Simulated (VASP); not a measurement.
The system is MgCd4S3.

```
Mg Cd S
1.0
     4.14060    0.00000    0.00000
    -2.07030    3.58586    0.00000
     0.00000    0.00000   13.58550
Mg Cd S
1 4 3
Direct
  0.00000 0.00000 0.24801
  0.00000 0.00000 0.05881
  0.00000 0.00000 0.56355
  0.33333 0.66667 0.31740
  0.33333 0.66667 0.81123
  0.00000 0.00000 0.74948
  0.33333 0.66667 0.99704
  0.33333 0.66667 0.50248
```

The cell was generated, and may not be a known phase.

```yaml
Program: VASP 6.6.1
Task: relaxation of cell and atoms
Functional: PBE
Potentials_or_basis: VASP PAW PBE potentials, release 64 (Mg, Cd, S)
Cutoff: 600 eV
k_mesh: 5 × 5 × 2
Occupations: gaussian, width 0.2 eV
Spin: no spin polarisation
```

At the start: pressure 5.9 GPa; volume 25.21 Å³/atom.

Task: How do energy, volume and symmetry change on relaxing?

Result: Over 15 steps the energy falls by 142.9 meV/atom and the volume is 28.31 Å³/atom (+12.3 %); space group P3m1 (No. 156, to 0.1 Å) before and after.

Step by step:
```
step  energy change (eV)  largest force (eV/Å)  pressure (GPa)  volume (Å³)
   1              0.0000                0.8738            5.95       201.71
   2             -0.5242                0.9398           -0.54       230.27
   3             -0.5243                0.9398           -0.49       229.95
   4             -0.6180                0.8311           -0.45       229.68
   5             -0.8375                0.5966           -0.26       228.80
   6             -0.8299                1.3971            0.76       226.77
   7             -0.9216                0.8652            0.08       227.90
   8             -1.0160                0.7544           -0.08       228.17
   9             -1.0840                0.4827           -0.18       228.51
  10             -1.0858                0.4717           -0.18       228.56
  11             -1.1267                0.2945            0.07       227.01
  12             -1.1284                0.3249            0.14       226.64
  13             -1.1416                0.0929           -0.10       227.60
  14             -1.1418                0.0900           -0.13       227.75
  15             -1.1430                0.0618            0.07       226.48
```

Final structure:
```cif
data_structure
_symmetry_space_group_name_H-M 'P 1'
_symmetry_Int_Tables_number 1
_cell_length_a 4.1339
_cell_length_b 4.1339
_cell_length_c 15.3027
_cell_angle_alpha 90.000
_cell_angle_beta 90.000
_cell_angle_gamma 120.000
_cell_volume 226.48
loop_
_atom_site_label
_atom_site_type_symbol
_atom_site_fract_x
_atom_site_fract_y
_atom_site_fract_z
_atom_site_occupancy
Mg1 Mg 0.00000 0.00000 0.22519 1
Cd1 Cd 0.00000 0.00000 0.03753 1
Cd2 Cd 0.00000 0.00000 0.58191 1
Cd3 Cd 0.33333 0.66667 0.35137 1
Cd4 Cd 0.33333 0.66667 0.80779 1
S1 S 0.00000 0.00000 0.74852 1
S2 S 0.33333 0.66667 0.97485 1
S3 S 0.33333 0.66667 0.52082 1
```

Caveat: the relaxation stopped at a loose force limit of 0.08 eV/Å, so its end isn't a converged minimum.

Timing: the PBE cell relaxation behind this (8 atoms in its input) took 17 min of wall time on one MPI rank of virtual AMD Turin. The command was `mpirun -np 1 vasp_std > vasp.out`. The host was shared with other jobs.
